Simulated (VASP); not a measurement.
# Al3Ge2Ru (P4mm) in VASP: a series of runs, part 2 of 2

VASP 6.6.1. The steps go on from the part before.

### 4 Relaxation of cell and atoms, PBE

INCAR reads:

```
PREC = Accurate
ENCUT = 600
EDIFF = 1E-6
ISMEAR = 0
SIGMA = 0.1
LREAL = False
LASPH = True
NELM = 60
ALGO = Fast
ISIF = 3
LWAVE = False
LCHARG = False
GGA = PE
IBRION = 2
NSW = 90
EDIFFG = -0.04
```

KPOINTS reads:

```
regular mesh
0
Gamma
  4 4 4
```

POSCAR reads:

```
Al3Ge2Ru
1.0
    3.7579071600      0.0000000000      0.0000000000
    0.0000000000      3.7579071600      0.0000000000
    0.0000000000      0.0000000000      6.8898861400
Al Ge Ru
3 2 1
Direct
    0.5000000000      0.5000000000      0.1321128000
    0.5000000000      0.0000000000      0.0268976600
    0.0000000000      0.5000000000      0.0268976600
    0.0000000000      0.0000000000      0.8056979900
    0.5000000000      0.5000000000      0.8083197900
    0.0000000000      0.0000000000      0.3224684800
```

Potentials or basis: VASP PAW PBE potentials, release 64 (Al, Ge_d, Ru_pv).

Started as:

```bash
$ cat potpaw_PBE.64/Al/POTCAR potpaw_PBE.64/Ge_d/POTCAR potpaw_PBE.64/Ru_pv/POTCAR > POTCAR
$ mpirun -np 1 vasp_std > vasp.out
```

OUTCAR:

```text
PREC = Accurate
   ENCUT = 600
   EDIFF = 1E-6
   ISMEAR = 0
   LREAL = False
   LASPH = True
   NELM = 60
   ISIF = 3
   GGA = PE
   IBRION = 2
   NSW = 90
   EDIFFG = -0.04

 ion  position               nearest neighbor table
   1  0.500  0.500  0.132-   2 2.01   3 2.01   2 2.01   3 2.01   5 2.23   6 2.96   6 2.96   6 2.96
                             6 2.96
   2  0.500  0.000  0.027-   1 2.01   1 2.01   5 2.41   5 2.41   4 2.42   4 2.42   3 2.66   3 2.66
                             3 2.66   3 2.66   6 2.77   6 2.77
   3  0.000  0.500  0.027-   1 2.01   1 2.01   5 2.41   5 2.41   4 2.42   4 2.42   2 2.66   2 2.66
                             2 2.66   2 2.66   6 2.77   6 2.77
   4  0.000  0.000  0.806-   2 2.42   3 2.42   3 2.42   2 2.42   5 2.66   5 2.66   5 2.66   5 2.66

   5  0.500  0.500  0.808-   1 2.23   2 2.41   3 2.41   2 2.41   3 2.41   4 2.66   4 2.66   4 2.66
                             4 2.66
   6  0.000  0.000  0.322-   2 2.77   3 2.77   3 2.77   2 2.77   1 2.96   1 2.96   1 2.96   1 2.96

  LATTYP: Found a simple tetragonal cell.
[... 877 lines left out ...]
  external PRESSURE =     -67.0600196 kB  Pullay stress =       0.0000000 kB
[... 625 lines left out ...]
     29       8.0927      0.00000
     30      56.9688      0.00000

[... ionic steps 4 to 37 ...]

--------------------------------------- Ionic step       38  -------------------------------------------

 number of electron      51.0000027 magnetization

------------------------ aborting loop because EDIFF is reached ----------------------------------------
[... 75 lines left out ...]
--------------------------------------- Ionic step       40  -------------------------------------------

 number of electron      51.0000028 magnetization

 Free energy of the ion-electron system (eV)
  ---------------------------------------------------
  ext. energy  EPLUGINS =         0.00000000
  ---------------------------------------------------
  free energy    TOTEN  =       -30.21599087 eV

  energy without entropy =      -30.20120265  energy(sigma->0) =      -30.20859676

 E-fermi :   7.8955     XC(G=0): -11.0819

 val. band max:        7.8693356134   @ k =   0.5000   0.0000   0.0000
 cond. band min:       7.9283986728   @ k =   0.0000   0.0000   0.5000
 fundamental gap:      0.0590630594
 Fermi energy:         7.8954877500
[... 625 lines left out ...]
  FREE ENERGIE OF THE ION-ELECTRON SYSTEM (eV)
  ---------------------------------------------------
  free  energy   TOTEN  =       -30.2159908720 eV

  energy  without entropy=      -30.2012026502  energy(sigma->0) =      -30.20859676

 reached required accuracy - stopping structural energy minimisation
```

CONTCAR:

```text
Al3Ge2Ru
   1.00000000000000
     3.9027228487006602    0.0000000000000000   -0.0000000000000000
    -0.0000000000000000    3.9027228487006602    0.0000000000000000
    -0.0000000000000000    0.0000000000000000    6.5948535983141623
  Al              Ge              Ru
     3     2     1
Direct
     0.5000000000000000    0.5000000000000000    0.3697388847500956
     0.5000000000000000    0.0000000000000000    0.0319804952410441
     0.0000000000000000    0.5000000000000000    0.0319804952410441
     1.0000000000000000    0.0000000000000000    0.6561718791983470
     0.5000000000000000    0.5000000000000000    0.7593482335256762
     0.0000000000000000    0.0000000000000000    0.2731743920437962

  0.00000000E+00  0.00000000E+00  0.00000000E+00
  0.00000000E+00  0.00000000E+00  0.00000000E+00
  0.00000000E+00  0.00000000E+00  0.00000000E+00
  0.00000000E+00  0.00000000E+00  0.00000000E+00
  0.00000000E+00  0.00000000E+00  0.00000000E+00
  0.00000000E+00  0.00000000E+00  0.00000000E+00
```

Run time: 42 min. Hardware: 1 thread of Intel Xeon 6975P-C (Granite Rapids), shared host; peak memory 0.28 GiB.

Results:

* Free energy: -30.2160 eV
* Relaxed volume: 16.74 Å³/atom
* Relaxed cell: a = 3.903 Å, b = 3.903 Å, c = 6.595 Å, α = 90.00°, β = 90.00°, γ = 90.00°
* Space group after relaxing (to 0.1 Å): P4mm (No. 99)
* Energy gained by relaxing: 2247.0 meV/atom
* Ionic steps: 40
* Pressure after relaxing: 0.2 GPa
* Largest force after relaxing: 0.028 eV/Å
* Band gap on the k mesh: zero (an odd number of electrons rules out a gap without spin polarisation)

Forces on the atoms (eV/Å):
```
Al   0.000  0.000  0.025
Al   0.000  0.000 -0.005
Al   0.000  0.000 -0.005
Ge   0.000  0.000 -0.028
Ge   0.000  0.000  0.022
Ru   0.000  0.000 -0.010
```

Step by step:
| step | energy change (eV) | largest force (eV/Å) | pressure (GPa) | volume (Å³) |
| --- | --- | --- | --- | --- |
| 1 | 0.0000 | 16.1961 | 49.00 | 97.30 |
| 2 | -5.8062 | 2.3038 | -13.73 | 184.44 |
| 3 | -8.7236 | 3.1442 | -6.71 | 139.24 |
| 4 | -8.7328 | 3.2913 | -7.10 | 138.06 |
| 5 | -7.2849 | 7.6218 | 8.95 | 116.53 |
| 6 | -8.7684 | 3.5041 | -6.51 | 136.26 |
| 7 | -8.7872 | 3.7101 | -5.78 | 134.91 |
| 8 | -10.1408 | 3.2758 | -3.93 | 124.08 |
| 9 | -11.1509 | 3.3647 | 18.80 | 94.73 |
| 10 | -11.3762 | 2.8215 | 7.18 | 103.86 |
| 11 | -12.2620 | 1.6084 | 0.80 | 106.69 |
| 12 | -12.6080 | 1.0394 | -2.85 | 109.78 |
| 13 | -12.7129 | 1.3342 | -0.75 | 105.94 |
| 14 | -12.7188 | 1.4066 | 0.00 | 105.00 |
| 15 | -12.8722 | 1.1263 | 0.39 | 102.81 |
| 16 | -12.9337 | 1.6324 | 5.49 | 96.42 |
| 17 | -13.0056 | 0.8264 | 1.51 | 100.30 |
| 18 | -13.0461 | 0.6198 | 3.02 | 98.34 |
| 19 | -13.1452 | 0.9898 | 1.88 | 98.84 |
| 20 | -13.1575 | 1.3923 | 1.70 | 99.03 |
| 21 | -13.2664 | 0.8546 | 0.01 | 100.35 |
| 22 | -13.3226 | 0.5019 | -1.70 | 101.45 |
| 23 | -13.3295 | 0.5457 | -1.77 | 101.95 |
| 24 | -13.3583 | 0.5276 | -0.19 | 100.57 |
| 25 | -13.3810 | 0.5253 | 0.93 | 99.61 |
| 26 | -13.4038 | 0.3542 | 0.84 | 99.70 |
| 27 | -13.4285 | 0.1821 | 0.75 | 99.95 |
| 28 | -13.4308 | 0.0934 | -0.71 | 101.18 |
| 29 | -13.4314 | 0.1242 | -0.20 | 100.79 |
| 30 | -13.4792 | 0.0611 | -0.05 | 100.69 |
| 31 | -13.4792 | 0.0612 | -0.04 | 100.69 |
| 32 | -13.4793 | 0.0659 | -0.12 | 100.71 |
| 33 | -13.4797 | 0.0566 | 0.03 | 100.63 |
| 34 | -13.4798 | 0.0788 | 0.07 | 100.57 |
| 35 | -13.4803 | 0.0640 | 0.06 | 100.59 |
| 36 | -13.4814 | 0.0557 | -0.04 | 100.66 |
| 37 | -13.4813 | 0.0637 | -0.23 | 100.79 |
| 38 | -13.4817 | 0.0612 | -0.14 | 100.72 |
| 39 | -13.4819 | 0.0478 | -0.05 | 100.62 |
| 40 | -13.4820 | 0.0282 | 0.19 | 100.45 |

Final structure:
```yaml
crystal:
  lattice:
    - [3.90272, 0.00000, 0.00000]
    - [0.00000, 3.90272, 0.00000]
    - [0.00000, 0.00000, 6.59485]
  atoms:
    - { symbol: Al, position: [0.50000, 0.50000, 0.36974] }
    - { symbol: Al, position: [0.50000, 0.00000, 0.03198] }
    - { symbol: Al, position: [0.00000, 0.50000, 0.03198] }
    - { symbol: Ge, position: [0.00000, 0.00000, 0.65617] }
    - { symbol: Ge, position: [0.50000, 0.50000, 0.75935] }
    - { symbol: Ru, position: [0.00000, 0.00000, 0.27317] }
```

Caveat: the k points lie up to 0.40 Å⁻¹ apart in the final cell, too coarse for converged energies and pressures of a metal.

### 5 Summary

| task | cell | cutoff (eV) | gap on the mesh (eV) | pressure (GPa) | largest force (eV/Å) |
| --- | --- | --- | --- | --- | --- |
| single point | a = 3.758, b = 3.758, c = 6.890 Å, 6 atoms, atomic positions A | 520 | none | 49.0 | 16.20 |
| single point | a = 3.906, b = 3.906, c = 6.606 Å, 6 atoms, atomic positions B | 520 | none | -0.1 | 0.02 |
| relaxation of cell and atoms | relaxed from a = 3.758, b = 3.758, c = 6.890 Å, 6 atoms, atomic positions A | 600 | none | 0.2 | 0.03 |

Alike in all rows: level PBE; potentials or basis VASP PAW PBE potentials, release 64 (Al, Ge_d, Ru_pv); no spin polarisation; k mesh 4 × 4 × 4; smearing gaussian 0.1 eV.

Caveats: all runs use coarse meshes; forces of over 1 eV/Å act on the atoms, so gaps and moduli don't describe the material at rest (at least some runs).

Total energies depend on the potentials used, so only differences within one code and one set of settings carry meaning.

The gap in the log of VASP goes by the Fermi energy; the results here count the filled bands.